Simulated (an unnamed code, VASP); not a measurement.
# CdSe in VASP and in the unnamed code

```
CELL_PARAMETERS angstrom
4.22708 0.00000 0.00000
-2.11354 3.66076 0.00000
0.00000 0.00000 7.04520
ATOMIC_POSITIONS crystal
Cd 0.33333 0.66667 0.00243
Cd 0.66667 0.33333 0.50243
Se 0.33333 0.66667 0.37357
Se 0.66667 0.33333 0.87357
```

Alike in both runs: task single point; functional LDA; k mesh 9 × 9 × 4; no spin polarisation.

```csv
,VASP,unnamed code
version,VASP 6.6.1,unnamed code
potentials or method,"VASP PAW LDA potentials, release 64 (Cd, Se)","scalar-relativistic, plane waves, PAW"
plane-wave cutoff (eV),500,420
occupations,"gaussian, width 0.01 eV",fixed
valence electrons in the cell,36,72
```

|  | VASP | unnamed code | unnamed code less VASP |
| --- | --- | --- | --- |
| gap on the k mesh at the Fermi level (eV) | 0.44 | 0.41 | -0.032 |
| least direct gap on the mesh (eV) | 0.44 | 0.41 | -0.032 |

LDA's correlation is that of Perdew and Zunger in VASP and of Perdew and Wang (1992) in the unnamed code. VASP's potentials hold 36 valence electrons a cell and the unnamed code's 72, so a difference there can come from the potentials and not from the codes.

How long it took:

|  | VASP | unnamed code |
| --- | --- | --- |
| wall time | not given | 4.5 s |
| run on | 1 core | 4 threads |
| processor | Intel Xeon 8259CL | Intel Xeon Platinum 8488C (Sapphire Rapids) |
| launch command | `mpirun -np 1 vasp_std > vasp.out` | `dft run input.yaml --threads 4 --pin off --max-ram 10240MiB --backend cpu --events-out ev --progress --plain --runs-dir out` |

Each run was timed once on a shared host, so it is rough. A run may also have computed things that aren't shown. The unnamed code was a development build.
